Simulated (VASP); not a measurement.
Here is a VASP 6.6.1 calculation.

File INCAR:

```
  PREC = Accurate
  ENCUT = 520
  EDIFF = 1E-6
  ISMEAR = 0
  SIGMA = 0.05
  LREAL = Auto
  LASPH = T
  NELM = 150
  ALGO = Normal
  ISIF = 2
  LWAVE = F
  LCHARG = F
  ISPIN = 2
  MAGMOM = 0 0 0 0 0 0 0 0 0 0 0 0 0 0 0 0 0 0 1
  LORBIT = 11
  GGA = PE
  NBANDS = 58
```

KPOINTS

```
regular mesh
0
Gamma
  2 2 1
```

POSCAR

```
C18F
1.0
    7.3980000000      0.0000000000      0.0000000000
   -3.6990000000      6.4068560000      0.0000000000
    0.0000000000      0.0000000000     12.0000000000
C F
18 1
Direct
   -0.0000649259     -0.0039947411      0.0780837585
    0.2225715032      0.1077275352      0.0745635852
    0.0002786526      0.3300188101      0.0786870211
    0.2220157007      0.4408882378      0.0792006998
   -0.0000573196      0.6636892950      0.0780649981
    0.2225782650      0.7746189409      0.0745970668
    0.3336106110     -0.0033097183      0.0742703870
    0.5556840120      0.1077221475      0.0745586159
    0.3342865061      0.3303579113      0.0780133160
    0.5548173875      0.4390956550      0.0837639546
    0.3342932447      0.6636913524      0.0781091532
    0.5548170122      0.7754674371      0.0839195678
    0.6666031286     -0.0040012010      0.0781067275
    0.8894088364      0.1082805713      0.0792287605
    0.6666057892      0.3303518337      0.0779918789
    0.8894115572      0.4408860269      0.0791711804
    0.6669388242      0.6632968061      0.1111406929
    0.8911991314      0.7754725898      0.0838595816
    0.6669205837      0.6629320103      0.2421684544
```

Potentials or basis: VASP PAW PBE potentials, release 64 (C, F).

The run is started by

```sh
$ cat potpaw_PBE.64/C/POTCAR potpaw_PBE.64/F/POTCAR > POTCAR
$ mpirun -np 1 vasp_std > vasp.out
```

(1) What does it give for the largest force?

(2) Estimate the net moment.

## Answers

(1) 0.129 eV/Å.

(2) 0.00 μB per cell.

Caveat: the k points lie up to 0.49 Å⁻¹ apart; there is no dipole correction, which matters where the two faces differ.

Timing: the PBE single point behind this (19 atoms in its input) took 10 min (wall time) on one MPI rank of Intel Xeon Platinum 8259CL (Skylake/Cascade Lake). The host was shared with other jobs, which can slow a run.
